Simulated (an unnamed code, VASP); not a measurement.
One calculation of AlNi, two programs

```
CELL_PARAMETERS angstrom
1.93869 -1.95319 0.00000
1.93869 1.95319 0.00000
0.00000 0.00000 3.09943
ATOMIC_POSITIONS crystal
Ni 0.50000 0.50000 0.50000
Al 0.00000 0.00000 0.00000
```

Alike in both runs: task single point; functional PBEsol; k mesh 8 × 8 × 7; occupations fermi-dirac, width 0.05 eV; collinear spin; fixed moment 0.8 μB.

```csv
,VASP,unnamed code
version,VASP 6.6.1,unnamed code
potentials or method,"VASP PAW PBE potentials, release 64 (Ni_sv_GW, Al)",unnamed-code PAW
plane-wave cutoff (eV),690,420
valence electrons in the cell,21,21
```

VASP gave:

| Quantity | Value |
| --- | --- |
| pressure (GPa) | 1.9 |
| traceless stress, the component that is largest in VASP (GPa) | -2.88 |
| net moment per atom (μB) | 0.40 |
| size of the moment on the site where the two differ most (μB) | 0.05 |

Question: Estimate the unnamed code's values.

Answer: Pressure (GPa): 2.8; traceless stress, the component that is largest in VASP (GPa): -2.87; net moment per atom (μB): 0.40; size of the moment on the site where the two differ most (μB): 0.08.

VASP's potentials were made for PBE, not for PBEsol. Site moments also hang on the region over which each program counts them. The functional is the same, so the differences come from potentials, cutoffs and numerics.

Time and hardware:

|  | VASP | unnamed code |
| --- | --- | --- |
| wall time | not given | 8.8 s |
| run on | 1 core | 2 threads |
| processor | Intel Xeon Platinum 8488C (Sapphire Rapids) | AMD EPYC (Zen 3) |
| launch command | `mpirun -np 1 vasp_std > vasp.out` | `dft run input.yaml --threads 2 --pin off --max-ram 5632MiB --backend cpu --events-out ev --progress --plain --runs-dir out` |

Each time is that of a single run on a host shared with other jobs, which can slow it. A time includes anything else that the run computed. The unnamed code was a development build.
